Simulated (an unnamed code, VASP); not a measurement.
# One calculation of Pd, two programs

```
CELL_PARAMETERS angstrom
2.62537 0.00000 0.00000
-1.31268 2.27363 0.00000
0.00000 0.00000 4.38778
ATOMIC_POSITIONS crystal
Pd 0.33333 0.66667 0.25000
Pd 0.66667 0.33333 0.75000
```

Alike in both runs: task single point; functional LDA; k mesh 15 × 15 × 8; occupations fermi-dirac, width 0.1 eV; no spin polarisation.

```csv
,VASP,unnamed code
version,VASP 6.6.1,unnamed code
potentials or method,"VASP PAW LDA potentials, release 64 (Pd), cutoff 520 eV","plane waves (420 eV) with PAW, scalar-relativistic"
valence electrons in the cell,20,36
```

```csv
,VASP,unnamed code,unnamed code less VASP
pressure (GPa),23.6,23.2,-0.35
"traceless stress, the component that is largest in VASP (GPa)",-0.62,-0.56,+0.062
```

LDA's correlation is that of Perdew and Zunger in VASP and of Perdew and Wang (1992) in the unnamed code. VASP's potentials hold 20 valence electrons a cell and the unnamed code's 36, so a difference there can come from the potentials and not from the codes.

Run times:

- unnamed code: 1.3 s of wall time on 2 threads of an Intel Xeon 6975P-C (Granite Rapids), started by `dft run input.yaml --threads 2 --pin off --max-ram 5120MiB --backend cpu --events-out ev --progress --plain --runs-dir out`.

Each run was timed once on a host shared with other jobs, which can slow it. A time includes anything else that the run computed. The unnamed code was a development build. These times show the scale of the cost.
